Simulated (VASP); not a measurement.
# AlSi2N (P3m1) in VASP: single point with PBE

Aim: the single point of AlSi2N with PBE.

Program: VASP 6.6.1. These are calculated values, not measurements. Logs are shortened: lines on timing, memory, paths and dates and some standing lists are left out, and cuts for length are marked.

## 1. The cell of the first run

It takes space group P3m1 (No. 156, trigonal). Conventional cell: a = 3.497 Å, b = 3.497 Å, c = 11.554 Å, α = 90.00°, β = 90.00°, γ = 120.00°. Within 2.5 Å of Al (site symmetry 3m) lie 4 N at 1.88 to 2.08 Å. Al (site symmetry 3m) has 4 N at 2.09 to 2.89 Å and 1 Si at 2.49 Å within 2.9 Å. Si (site symmetry 3m) has 1 N at 1.83 Å and 3 Si at 2.25 Å within 2.4 Å. Within 3.0 Å of Si (site symmetry 3m) lie 4 Si at 2.25 to 2.35 Å. Within 3.0 Å of Si (site symmetry 3m) lie 4 Si at 2.26 to 2.35 Å. Si (site symmetry 3m) has 3 Si at 2.26 Å and 1 Al at 2.49 Å within 3.0 Å. Within 2.4 Å of N (site symmetry 3m) lie 1 Si at 1.83 Å and 3 Al at 2.08 Å. Within 2.5 Å of N (site symmetry 3m) lie 4 Al at 1.88 to 2.09 Å.

## 2. Single point, PBE

INCAR

```
PREC = Accurate
ENCUT = 600
EDIFF = 1E-6
ISMEAR = 0
SIGMA = 0.1
LREAL = F
LASPH = T
NELM = 120
ALGO = Normal
ISIF = 2
LWAVE = F
LCHARG = F
GGA = PE
NBANDS = 26
GGA_COMPAT = F
```

KPOINTS

```
regular mesh
0
Gamma
  6 6 2
```

POSCAR

```
AlSi2N
1.0
    3.4969642080      0.0000000000      0.0000000000
   -1.7484821040      3.0284598402      0.0000000000
    0.0000000000      0.0000000000     11.5543591580
Al Si N
2 4 2
Direct
    0.3333333333      0.6666666667      0.9967732353
    0.6666666667      0.3333333333      0.2047097515
    0.6666666667      0.3333333333      0.7962152739
    0.3333333333      0.6666666667      0.7108006433
    0.3333333333      0.6666666667      0.5076471718
    0.6666666667      0.3333333333      0.4205736448
    0.6666666667      0.3333333333      0.9541992364
    0.3333333333      0.6666666667      0.1590810431
```

Potentials or basis: VASP PAW PBE potentials, release 64 (Al, Si, N).

Launch:

```console
cat potpaw_PBE.64/Al/POTCAR potpaw_PBE.64/Si/POTCAR potpaw_PBE.64/N/POTCAR > POTCAR
mpirun -np 1 vasp_std > vasp.out
```

OUTCAR:

```text
PREC = Accurate
   ENCUT = 600
   EDIFF = 1E-6
   ISMEAR = 0
   LREAL = F
   LASPH = T
   NELM = 120
   ISIF = 2
   GGA = PE

 ion  position               nearest neighbor table
   1  0.333  0.667  0.997-   8 1.88   7 2.08   7 2.08   7 2.08   3 3.07   3 3.07   3 3.07   2 3.14
                             2 3.14   2 3.14
   2  0.667  0.333  0.205-   8 2.09   8 2.09   8 2.09   6 2.49   1 3.14   1 3.14   1 3.14
   3  0.667  0.333  0.796-   7 1.83   4 2.25   4 2.25   4 2.25   1 3.07   1 3.07   1 3.07
   4  0.333  0.667  0.711-   3 2.25   3 2.25   3 2.25   5 2.35
   5  0.333  0.667  0.508-   6 2.26   6 2.26   6 2.26   4 2.35
   6  0.667  0.333  0.421-   5 2.26   5 2.26   5 2.26   2 2.49
   7  0.667  0.333  0.954-   3 1.83   1 2.08   1 2.08   1 2.08
   8  0.333  0.667  0.159-   1 1.88   2 2.09   2 2.09   2 2.09

  LATTYP: Found a hexagonal cell.
 ALAT       =     3.4969642080
 C/A-ratio  =     3.3041113580

  Lattice vectors:

 A1 = (   3.4969642080,   0.0000000000,   0.0000000000)
 A2 = (  -1.7484821040,   3.0284598402,   0.0000000000)
 A3 = (   0.0000000000,   0.0000000000,  11.5543591580)

Analysis of symmetry for initial positions (statically):
=====================================================================
 Subroutine PRICEL returns:
 Original cell was already a primitive cell.

 Routine SETGRP: Setting up the symmetry group for a
 hexagonal supercell.

 Subroutine GETGRP returns: Found  6 space group operations
 (whereof  6 operations were pure point group operations)
 out of a pool of 24 trial point group operations.

The static configuration has the point symmetry C_3v.

Analysis of symmetry for dynamics (positions and initial velocities):
=====================================================================
 Subroutine PRICEL returns:
 Original cell was already a primitive cell.

 Routine SETGRP: Setting up the symmetry group for a
 hexagonal supercell.

 Subroutine GETGRP returns: Found  6 space group operations
 (whereof  6 operations were pure point group operations)
 out of a pool of 24 trial point group operations.

The dynamic configuration has the point symmetry C_3v.

 Subroutine INISYM returns: Found  6 space group operations
 (whereof  6 operations are pure point group operations),
 and found     1 'primitive' translations

----------------------------------------------------------------------------------------

                                     Primitive cell

  volume of cell :     122.3655

  direct lattice vectors                    reciprocal lattice vectors
     3.496964208  0.000000000  0.000000000     0.285962321  0.165100423  0.000000000
    -1.748482104  3.028459840  0.000000000     0.000000000  0.330200846  0.000000000
     0.000000000  0.000000000 11.554359158     0.000000000  0.000000000  0.086547422

  length of vectors
     3.496964208  3.496964208 11.554359158     0.330200846  0.330200846  0.086547422

  position of ions in fractional coordinates (direct lattice)
     0.333333333  0.666666667  0.996773235
     0.666666667  0.333333333  0.204709751
     0.666666667  0.333333333  0.796215274
     0.333333333  0.666666667  0.710800643
     0.333333333  0.666666667  0.507647172
     0.666666667  0.333333333  0.420573645
     0.666666667  0.333333333  0.954199236
     0.333333333  0.666666667  0.159081043

  ion indices of the primitive-cell ions
   primitive index   ion index
                 1           1
                 2           2
                 3           3
                 4           4
                 5           5
                 6           6
                 7           7
                 8           8

----------------------------------------------------------------------------------------

 KPOINTS: regular mesh

Automatic generation of k-mesh.
 Grid dimensions read from file:
 generate k-points for:    6    6    2

 Generating k-lattice:

  Cartesian coordinates                     Fractional coordinates (reciprocal lattice)
     0.047660387  0.027516737  0.000000000     0.166666667  0.000000000  0.000000000
     0.000000000  0.055033474  0.000000000     0.000000000  0.166666667  0.000000000
     0.000000000  0.000000000  0.043273711     0.000000000  0.000000000  0.500000000

  Length of vectors
     0.055033474  0.055033474  0.043273711

  Shift w.r.t. Gamma in fractional coordinates (k-lattice)
     0.000000000  0.000000000  0.000000000

 Subroutine IBZKPT returns following result:
 ===========================================

 Found     14 irreducible k-points:

 Following reciprocal coordinates:
            Coordinates               Weight
  0.000000  0.000000  0.000000      1.000000
  0.166667  0.000000  0.000000      6.000000
  0.333333  0.000000  0.000000      6.000000
  0.500000  0.000000  0.000000      3.000000
  0.166667  0.166667  0.000000      6.000000
  0.333333  0.166667  0.000000     12.000000
  0.333333  0.333333  0.000000      2.000000
  0.000000  0.000000  0.500000      1.000000
  0.166667  0.000000  0.500000      6.000000
  0.333333  0.000000  0.500000      6.000000
  0.500000  0.000000  0.500000      3.000000
  0.166667  0.166667  0.500000      6.000000
  0.333333  0.166667  0.500000     12.000000
  0.333333  0.333333  0.500000      2.000000
   k-points           NKPTS =     14   k-points in BZ     NKDIM =     14   number of bands    NBANDS=     26
   number of dos      NEDOS =    301   number of ions     NIONS =      8
   total plane-waves  NPLWV =  75264
   dimension x,y,z NGX =    28 NGY =   28 NGZ =   96
   dimension x,y,z NGXF=    56 NGYF=   56 NGZF=  192
   ions per type =               2   4   2
   NGX,Y,Z   is equivalent  to a cutoff of  13.31, 13.31, 13.81 a.u.
   NGXF,Y,Z  is equivalent  to a cutoff of  26.62, 26.62, 27.63 a.u.
 SYSTEM =  unknown system
   PREC   = accura    normal or accurate (medium, high low for compatibility)
   ISTART =      0    job   : 0-new  1-cont  2-samecut
   ICHARG =      2    charge: 1-file 2-atom 10-const
   ISPIN  =      1    spin polarized calculation?
   LNONCOLLINEAR =      F non collinear calculations
   LSORBIT =      F    spin-orbit coupling
   LASPH  =      T    aspherical Exc in radial PAW
   ENCUT  =  600.0 eV  44.10 Ry    6.64 a.u.   6.98  6.98 23.08*2*pi/ulx,y,z
   NELM   =    120;   NELMIN=  2; NELMDL= -5     # of ELM steps
   EDIFF  = 0.1E-05   stopping-criterion for ELM
   LREAL  =      F    real-space projection
   EDIFFG = 0.1E-04   stopping-criterion for IOM
   NSW    =      0    number of steps for IOM
   IBRION =     -1    ionic relax: 0-MD 1-quasi-New 2-CG
   NFREE  =      0    steps in history (QN), initial steepest desc. (CG)
   ISIF   =      2    stress and relaxation
   ISYM   =      2    0-nonsym 1-usesym 2-fastsym
   POTIM  = 0.5000    time-step for ionic-motion
   TEBEG  =    0.0;   TEEND  =   0.0 temperature during run
   PSTRESS=    0.0 pullay stress
   NELECT =      32.0000    total number of electrons
   NUPDOWN=      -1.0000    fix difference up-down
   EMIN   =  10.00;   EMAX   =-10.00  energy-range for DOS
   EFERMI =   0.00;   METHOD = LEGACY
   ISMEAR =     0;   SIGMA  =   0.10  broadening in eV -4-tet -1-fermi 0-gaus
   EFERMI_NEDOS =   21; number of points for ismear=-14 and -15
   IALGO  =     38    algorithm
   IMIX   =      4    mixing-type and parameters
     AMIX     =   0.40;   BMIX     =  1.00
     AMIX_MAG =   1.60;   BMIX_MAG =  1.00
  volume/ion in A,a.u.               =      15.30       103.22
  Fermi-wavevector in a.u.,A,eV,Ry     =   1.046900  1.978354 14.911980  1.096000
  Thomas-Fermi vector in A             =   2.181758
   LORBIT       =      0    0 simple, 1 ext, 2 COOP (PROOUT), +10 PAW based schemes
   GGA     = PE    functional components
   LHFCALC =     F    Hartree Fock is set to
   AEXX    =    0.0000 exact exchange contribution
   IVDW    =     0    specifies the selected vdW correction
   LEPSILON=     F    determine dielectric tensor
   LRPA    =     F    only Hartree local field effects (RPA)
 non-spin polarized calculation
 Gauss-broadening in eV      SIGMA  =   0.10
  energy-cutoff  :      600.00
  volume of cell :      122.37
 maximum number of plane-waves:      4104
 NGX is ok and might be reduce to    28
   NGX = 13   NGY = 13   NGZ = 47

 number of electron      32.0000000 magnetization

 Free energy of the ion-electron system (eV)
  ---------------------------------------------------
  ext. energy  EPLUGINS =         0.00000000
  ---------------------------------------------------
  free energy    TOTEN  =       -48.39437927 eV

  energy without entropy =      -48.38893825  energy(sigma->0) =      -48.39165876

 E-fermi :   7.4842     XC(G=0):  -9.9704

 val. band max:        7.2313240329   @ k =   0.0000   0.0000   0.5000
 cond. band min:       7.5350039061   @ k =   0.1667   0.0000   0.0000
 fundamental gap:      0.3036798732
 Fermi energy:         7.4842433665

 k-point     1 :       0.0000    0.0000    0.0000
  band No.  band energies     occupation
      1      -9.9676      2.00000
      2      -8.4141      2.00000
      3      -5.2571      2.00000
      4      -4.1931      2.00000
      5      -0.7326      2.00000
      6       1.5339      2.00000
[... 18 lines left out ...]
     25      12.9820      0.00000
     26      13.0074      0.00000

 k-point     2 :       0.1667    0.0000    0.0000
  band No.  band energies     occupation
      1      -9.7732      2.00000
      2      -8.2636      2.00000
      3      -4.8693      2.00000
      4      -3.8155      2.00000
      5      -0.4598      2.00000
      6       1.2415      2.00000
[... 18 lines left out ...]
     25      12.7155      0.00000
[... 318 lines left out ...]
     25      12.2192      0.00000
     26      12.3994      0.00000

 k-point    14 :       0.3333    0.3333    0.5000
  band No.  band energies     occupation
      1      -8.9332      2.00000
      2      -7.7027      2.00000
      3      -1.8223      2.00000
      4      -1.2066      2.00000
      5      -0.4948      2.00000
      6      -0.3987      2.00000
[... 18 lines left out ...]
     25      12.7486      0.00000
     26      12.9516      0.00000

------------------------ aborting loop because EDIFF is reached ----------------------------------------

  FORCE on cell =-STRESS in cart. coord.  units (eV):
  Direction    XX          YY          ZZ          XY          YZ          ZX
  --------------------------------------------------------------------------------------
  -------------------------------------------------------------------------------------
  Total        0.2442481      0.2442481      0.1660863      0.0000000      0.0000000      0.0000000
  in kB        3.1980327      3.1980327      2.1746307      0.0000000      0.0000000      0.0000000
  external PRESSURE =       2.8568987 kB  Pullay stress =       0.0000000 kB

 VOLUME and BASIS-vectors are now :
 -----------------------------------------------------------------------------
  energy-cutoff  :      600.00
  volume of cell :      122.37
      direct lattice vectors                 reciprocal lattice vectors
     3.496964208  0.000000000  0.000000000     0.285962321  0.165100423  0.000000000
    -1.748482104  3.028459840  0.000000000     0.000000000  0.330200846  0.000000000
     0.000000000  0.000000000 11.554359158     0.000000000  0.000000000  0.086547422

 POSITION                                       TOTAL-FORCE (eV/Angst)
 -----------------------------------------------------------------------------------
     -0.00000      2.01897     11.51708        -0.000000     -0.000000     -0.017614
      1.74848      1.00949      2.36529         0.000000      0.000000      0.029373
      1.74848      1.00949      9.19976         0.000000     -0.000000     -0.050297
     -0.00000      2.01897      8.21285        -0.000000      0.000000      0.001397
     -0.00000      2.01897      5.86554        -0.000000      0.000000     -0.028976
      1.74848      1.00949      4.85946         0.000000      0.000000      0.027317
      1.74848      1.00949     11.02516        -0.000000      0.000000      0.032040
     -0.00000      2.01897      1.83808         0.000000     -0.000000      0.006761
 -----------------------------------------------------------------------------------
    total drift:                                0.000000      0.000000      0.000639

  FREE ENERGIE OF THE ION-ELECTRON SYSTEM (eV)
  ---------------------------------------------------
  free  energy   TOTEN  =       -48.3943792748 eV

  energy  without entropy=      -48.3889382452  energy(sigma->0) =      -48.39165876
```

Run time: 46 s. Hardware: 1 thread of Intel Xeon 8481C, shared host; peak memory 0.27 GiB.

Results:

```yaml
Free_energy: -48.3944 eV
Pressure: 0.3 GPa
Largest_force: 0.050 eV/Å
Band_gap_on_the_k_mesh: zero (bands 16 and 17 overlap by 0.40 eV)
```

Forces on the atoms (eV/Å):
```
Al   0.000  0.000 -0.018
Al   0.000  0.000  0.029
Si   0.000  0.000 -0.050
Si   0.000  0.000  0.001
Si   0.000  0.000 -0.029
Si   0.000  0.000  0.027
N    0.000  0.000  0.032
N    0.000  0.000  0.007
```

Caveat: semilocal functionals underestimate gaps, and a narrow one can read as zero.

The gap in the log of VASP goes by the Fermi energy; the results here count the filled bands.